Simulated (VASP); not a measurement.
# Ba4Nb (Cmmm) in VASP: single point with PBE

Aim: the single point of Ba4Nb with PBE.

Program: VASP 6.6.1. These are calculated values, not measurements. Logs are shortened: lines on timing, memory, paths and dates and some standing lists are left out, and cuts for length are marked.

### 1 The cell of the first run

It takes space group Cmmm (No. 65, orthorhombic). Conventional cell: a = 6.340 Å, b = 13.254 Å, c = 6.276 Å, α = 90.00°, β = 90.00°, γ = 90.00°. Ba (site symmetry m2m) has 2 Nb at 3.77 Å and 10 Ba at 3.80 to 4.93 Å within 5.0 Å. Ba (site symmetry mmm) has 2 Ba at 3.14 Å and 2 Nb at 3.17 Å within 4.1 Å. Within 4.1 Å of Ba (site symmetry mmm) lie 6 Ba at 3.14 to 3.80 Å. Nb (site symmetry mmm) has 6 Ba at 3.17 to 3.77 Å within 4.2 Å.

The cell was generated, and may not be a known phase.

### 2 Single point, PBE

The input, INCAR:

```
SYSTEM = Ba4Nb
ALGO = Normal
EDIFF = 1E-6
ENCUT = 500
GGA = PE
GGA_COMPAT = .FALSE.
ISIF = 2
ISMEAR = 0
LASPH = .TRUE.
LCHARG = .TRUE.
LELF = .TRUE.
LREAL = .FALSE.
LVHAR = .TRUE.
LWAVE = .FALSE.
NBANDS = 34
NELM = 120
PREC = Accurate
SIGMA = 0.2
```

The input, KPOINTS:

```
k-points
0
G
  3 3 3
  0 0 0
```

The input, POSCAR:

```
Ba4Nb
1.0
    3.1699791777     -6.6268542541      0.0000000000
    3.1699791777      6.6268542541      0.0000000000
    0.0000000000      0.0000000000      6.2762081038
Ba Nb
4 1
Direct
    0.6582341209      0.3417658791      0.5000000000
    0.3417658791      0.6582341209      0.5000000000
    0.0000000000      0.0000000000      0.0000000000
    0.0000000000      0.0000000000      0.5000000000
    0.5000000000      0.5000000000      0.0000000000
```

Potentials or basis: VASP PAW PBE potentials, release 64 (Ba_sv, Nb_sv).

Started as:

```
$ cat potpaw_PBE.64/Ba_sv/POTCAR potpaw_PBE.64/Nb_sv/POTCAR > POTCAR
$ mpirun -np 1 vasp_std > vasp.out
```

OUTCAR:

```text
SYSTEM = Ba4Nb
   EDIFF = 1E-6
   ENCUT = 500
   GGA = PE
   ISIF = 2
   ISMEAR = 0
   LASPH = .TRUE.
   LREAL = .FALSE.
   NELM = 120
   PREC = Accurate

 ion  position               nearest neighbor table
   1  0.658  0.342  0.500-   5 3.77   5 3.77   4 3.80   4 3.80   2 4.00   2 4.00   2 4.19   4 4.53

   2  0.342  0.658  0.500-   5 3.77   5 3.77   4 3.80   4 3.80   1 4.00   1 4.00   1 4.19   4 4.53

   3  0.000  0.000  0.000-   4 3.14   4 3.14   5 3.17   5 3.17
   4  0.000  0.000  0.500-   3 3.14   3 3.14   1 3.80   2 3.80   1 3.80   2 3.80   1 4.53   2 4.53

   5  0.500  0.500  0.000-   3 3.17   3 3.17   1 3.77   1 3.77   2 3.77   2 3.77

  LATTYP: Found a base centered orthorhombic cell.
 ALAT       =     6.3399583554
 B/A-ratio  =     2.0905040326
 C/A-ratio  =     0.9899446892

  Lattice vectors:

 A1 = (   3.1699791777,  -6.6268542541,   0.0000000000)
 A2 = (   3.1699791777,   6.6268542541,   0.0000000000)
 A3 = (   0.0000000000,   0.0000000000,   6.2762081038)

Analysis of symmetry for initial positions (statically):
=====================================================================
 Subroutine PRICEL returns:
 Original cell was already a primitive cell.

 Routine SETGRP: Setting up the symmetry group for a
 base centered orthorhombic supercell.

 Subroutine GETGRP returns: Found  8 space group operations
 (whereof  8 operations were pure point group operations)
 out of a pool of  8 trial point group operations.

The static configuration has the point symmetry D_2h.

Analysis of symmetry for dynamics (positions and initial velocities):
=====================================================================
 Subroutine PRICEL returns:
 Original cell was already a primitive cell.

 Routine SETGRP: Setting up the symmetry group for a
 base centered orthorhombic supercell.

 Subroutine GETGRP returns: Found  8 space group operations
 (whereof  8 operations were pure point group operations)
 out of a pool of  8 trial point group operations.

The dynamic configuration has the point symmetry D_2h.

 Subroutine INISYM returns: Found  8 space group operations
 (whereof  8 operations are pure point group operations),
 and found     1 'primitive' translations

----------------------------------------------------------------------------------------

                                     Primitive cell

  volume of cell :     263.6885

  direct lattice vectors                    reciprocal lattice vectors
     3.169979178 -6.626854254  0.000000000     0.157729743 -0.075450580  0.000000000
     3.169979178  6.626854254  0.000000000     0.157729743  0.075450580  0.000000000
     0.000000000  0.000000000  6.276208104     0.000000000  0.000000000  0.159331874

  length of vectors
     7.346016968  7.346016968  6.276208104     0.174846967  0.174846967  0.159331874

  position of ions in fractional coordinates (direct lattice)
     0.658234121  0.341765879  0.500000000
     0.341765879  0.658234121  0.500000000
     0.000000000  0.000000000  0.000000000
     0.000000000  0.000000000  0.500000000
     0.500000000  0.500000000  0.000000000

  ion indices of the primitive-cell ions
   primitive index   ion index
                 1           1
                 2           2
                 3           3
                 4           4
                 5           5

----------------------------------------------------------------------------------------

 KPOINTS: k-points

Automatic generation of k-mesh.
 Grid dimensions read from file:
 generate k-points for:    3    3    3

 Generating k-lattice:

  Cartesian coordinates                     Fractional coordinates (reciprocal lattice)
     0.052576581 -0.025150193  0.000000000     0.333333333  0.000000000  0.000000000
     0.052576581  0.025150193  0.000000000     0.000000000  0.333333333  0.000000000
     0.000000000  0.000000000  0.053110625     0.000000000  0.000000000  0.333333333

  Length of vectors
     0.058282322  0.058282322  0.053110625

  Shift w.r.t. Gamma in fractional coordinates (k-lattice)
     0.000000000  0.000000000  0.000000000

 Subroutine IBZKPT returns following result:
 ===========================================

 Found      8 irreducible k-points:

 Following reciprocal coordinates:
            Coordinates               Weight
  0.000000  0.000000  0.000000      1.000000
  0.333333  0.000000  0.000000      4.000000
  0.333333  0.333333  0.000000      2.000000
 -0.333333  0.333333  0.000000      2.000000
  0.000000  0.000000  0.333333      2.000000
  0.333333  0.000000  0.333333      8.000000
  0.333333  0.333333  0.333333      4.000000
 -0.333333  0.333333  0.333333      4.000000
   k-points           NKPTS =      8   k-points in BZ     NKDIM =      8   number of bands    NBANDS=     34
   number of dos      NEDOS =    301   number of ions     NIONS =      5
   total plane-waves  NPLWV = 139968
   dimension x,y,z NGX =    54 NGY =   54 NGZ =   48
   dimension x,y,z NGXF=   108 NGYF=  108 NGZF=   96
   ions per type =               4   1
   NGX,Y,Z   is equivalent  to a cutoff of  12.22, 12.22, 12.71 a.u.
   NGXF,Y,Z  is equivalent  to a cutoff of  24.44, 24.44, 25.43 a.u.
 SYSTEM =  Ba4Nb
   PREC   = accura    normal or accurate (medium, high low for compatibility)
   ISTART =      0    job   : 0-new  1-cont  2-samecut
   ICHARG =      2    charge: 1-file 2-atom 10-const
   ISPIN  =      1    spin polarized calculation?
   LNONCOLLINEAR =      F non collinear calculations
   LSORBIT =      F    spin-orbit coupling
   LASPH  =      T    aspherical Exc in radial PAW
   ENCUT  =  500.0 eV  36.75 Ry    6.06 a.u.  13.39 13.39 11.44*2*pi/ulx,y,z
   NELM   =    120;   NELMIN=  2; NELMDL= -5     # of ELM steps
   EDIFF  = 0.1E-05   stopping-criterion for ELM
   LREAL  =      F    real-space projection
   EDIFFG = 0.1E-04   stopping-criterion for IOM
   NSW    =      0    number of steps for IOM
   IBRION =     -1    ionic relax: 0-MD 1-quasi-New 2-CG
   NFREE  =      0    steps in history (QN), initial steepest desc. (CG)
   ISIF   =      2    stress and relaxation
   ISYM   =      2    0-nonsym 1-usesym 2-fastsym
   POTIM  = 0.5000    time-step for ionic-motion
   TEBEG  =    0.0;   TEEND  =   0.0 temperature during run
   PSTRESS=    0.0 pullay stress
   NELECT =      53.0000    total number of electrons
   NUPDOWN=      -1.0000    fix difference up-down
   EMIN   =  10.00;   EMAX   =-10.00  energy-range for DOS
   EFERMI =   0.00;   METHOD = LEGACY
   ISMEAR =     0;   SIGMA  =   0.20  broadening in eV -4-tet -1-fermi 0-gaus
   EFERMI_NEDOS =   21; number of points for ismear=-14 and -15
   IALGO  =     38    algorithm
   IMIX   =      4    mixing-type and parameters
     AMIX     =   0.40;   BMIX     =  1.00
     AMIX_MAG =   1.60;   BMIX_MAG =  1.00
  volume/ion in A,a.u.               =      52.74       355.89
  Fermi-wavevector in a.u.,A,eV,Ry     =   0.958966  1.812182 12.512124  0.919615
  Thomas-Fermi vector in A             =   2.088120
   LORBIT       =      0    0 simple, 1 ext, 2 COOP (PROOUT), +10 PAW based schemes
   GGA     = PE    functional components
   LHFCALC =     F    Hartree Fock is set to
   AEXX    =    0.0000 exact exchange contribution
   IVDW    =     0    specifies the selected vdW correction
   LEPSILON=     F    determine dielectric tensor
   LRPA    =     F    only Hartree local field effects (RPA)
 non-spin polarized calculation
 Gauss-broadening in eV      SIGMA  =   0.20
  energy-cutoff  :      500.00
  volume of cell :      263.69
 maximum number of plane-waves:      6741
 NGX is ok and might be reduce to    54

 number of electron      53.0000004 magnetization

 Free energy of the ion-electron system (eV)
  ---------------------------------------------------
  ext. energy  EPLUGINS =         0.00000000
  ---------------------------------------------------
  free energy    TOTEN  =       -11.94377375 eV

  energy without entropy =      -11.74757942  energy(sigma->0) =      -11.84567658

 E-fermi :   1.9261     XC(G=0):  -7.7358

 val. band max:        1.9105074141   @ k =  -0.3333   0.3333   0.3333
 cond. band min:       1.9683698529   @ k =   0.3333   0.0000   0.0000
 fundamental gap:      0.0578624388
 Fermi energy:         1.9260877529

 k-point     1 :       0.0000    0.0000    0.0000
  band No.  band energies     occupation
      1     -53.1023      2.00000
      2     -29.2166      2.00000
      3     -29.1322      2.00000
      4     -29.1054      2.00000
      5     -26.8821      2.00000
      6     -26.5825      2.00000
[... 26 lines left out ...]
     33       3.3302      0.00000
     34       3.8181      0.00000

 k-point     2 :       0.3333    0.0000    0.0000
  band No.  band energies     occupation
      1     -53.1023      2.00000
      2     -29.2166      2.00000
      3     -29.1322      2.00000
      4     -29.1129      2.00000
      5     -26.8685      2.00000
      6     -26.5761      2.00000
[... 26 lines left out ...]
     33       2.9952      0.00000
     34       3.3771      0.00000

 k-point     3 :       0.3333    0.3333    0.0000
  band No.  band energies     occupation
      1     -53.1023      2.00000
      2     -29.2166      2.00000
      3     -29.1322      2.00000
      4     -29.1129      2.00000
      5     -26.8672      2.00000
      6     -26.5665      2.00000
[... 26 lines left out ...]
     33       2.7484      0.00000
     34       3.5161      0.00000

 k-point     4 :      -0.3333    0.3333    0.0000
  band No.  band energies     occupation
      1     -53.1023      2.00000
      2     -29.2166      2.00000
      3     -29.1322      2.00000
      4     -29.1054      2.00000
      5     -26.8788      2.00000
      6     -26.5808      2.00000
[... 26 lines left out ...]
     33       3.1053      0.00000
     34       3.5536      0.00000

 k-point     5 :       0.0000    0.0000    0.3333
  band No.  band energies     occupation
      1     -53.1023      2.00000
      2     -29.2165      2.00000
      3     -29.1326      2.00000
      4     -29.1053      2.00000
      5     -26.7934      2.00000
      6     -26.5733      2.00000
[... 26 lines left out ...]
     33       3.3355      0.00000
     34       3.8839      0.00000

 k-point     6 :       0.3333    0.0000    0.3333
  band No.  band energies     occupation
      1     -53.1023      2.00000
      2     -29.2165      2.00000
      3     -29.1326      2.00000
      4     -29.1128      2.00000
      5     -26.7764      2.00000
      6     -26.5734      2.00000
[... 26 lines left out ...]
     33       3.4009      0.00000
     34       3.5147      0.00000

 k-point     7 :       0.3333    0.3333    0.3333
  band No.  band energies     occupation
      1     -53.1023      2.00000
      2     -29.2165      2.00000
      3     -29.1326      2.00000
      4     -29.1128      2.00000
      5     -26.7742      2.00000
      6     -26.5667      2.00000
[... 26 lines left out ...]
     33       3.1712      0.00000
     34       3.7191      0.00000

 k-point     8 :      -0.3333    0.3333    0.3333
  band No.  band energies     occupation
      1     -53.1023      2.00000
      2     -29.2165      2.00000
      3     -29.1326      2.00000
      4     -29.1053      2.00000
      5     -26.7876      2.00000
      6     -26.5785      2.00000
[... 26 lines left out ...]
     33       3.5460      0.00000
     34       3.6833      0.00000

------------------------ aborting loop because EDIFF is reached ----------------------------------------

  FORCE on cell =-STRESS in cart. coord.  units (eV):
  Direction    XX          YY          ZZ          XY          YZ          ZX
  --------------------------------------------------------------------------------------
  -------------------------------------------------------------------------------------
  Total        0.6809078      0.4001235      0.9468497     -0.0000000      0.0000000      0.0000000
  in kB        4.1372118      2.4311597      5.7530807     -0.0000000      0.0000000      0.0000000
  external PRESSURE =       4.1071507 kB  Pullay stress =       0.0000000 kB

 VOLUME and BASIS-vectors are now :
 -----------------------------------------------------------------------------
  energy-cutoff  :      500.00
  volume of cell :      263.69
      direct lattice vectors                 reciprocal lattice vectors
     3.169979178 -6.626854254  0.000000000     0.157729743 -0.075450580  0.000000000
     3.169979178  6.626854254  0.000000000     0.157729743  0.075450580  0.000000000
     0.000000000  0.000000000  6.276208104     0.000000000  0.000000000  0.159331874

 POSITION                                       TOTAL-FORCE (eV/Angst)
 -----------------------------------------------------------------------------------
      3.16998     -2.09719      3.13810         0.000000     -0.043239      0.000000
      3.16998      2.09719      3.13810         0.000000      0.043239      0.000000
      0.00000      0.00000      0.00000         0.000000     -0.000000      0.000000
      0.00000      0.00000      3.13810         0.000000     -0.000000      0.000000
      3.16998      0.00000      0.00000        -0.000000      0.000000      0.000000
 -----------------------------------------------------------------------------------
    total drift:                                0.000000      0.000000     -0.000000

  FREE ENERGIE OF THE ION-ELECTRON SYSTEM (eV)
  ---------------------------------------------------
  free  energy   TOTEN  =       -11.9437737466 eV

  energy  without entropy=      -11.7475794194  energy(sigma->0) =      -11.84567658
```

It took 1.7 min on 1 thread of Intel Xeon (Emerald Rapids), shared host; peak memory 0.39 GiB.

What came out:

| Property | Result |
| --- | --- |
| Free energy | -11.9438 eV |
| Pressure | 0.4 GPa |
| Largest force | 0.043 eV/Å |
| Band gap on the k mesh | zero (an odd number of electrons rules out a gap without spin polarisation) |

Forces in eV/Å, atoms in the order of the input:
```
Ba   0.000 -0.043  0.000
Ba   0.000  0.043  0.000
Ba   0.000  0.000  0.000
Ba   0.000  0.000  0.000
Nb   0.000  0.000  0.000
```

Caveat: the k points lie up to 0.37 Å⁻¹ apart, too coarse for converged energies and pressures of a metal; spin-orbit coupling is left out, which moves the levels of the heavy elements.

The gap in the log of VASP goes by the Fermi energy; the results here count the filled bands.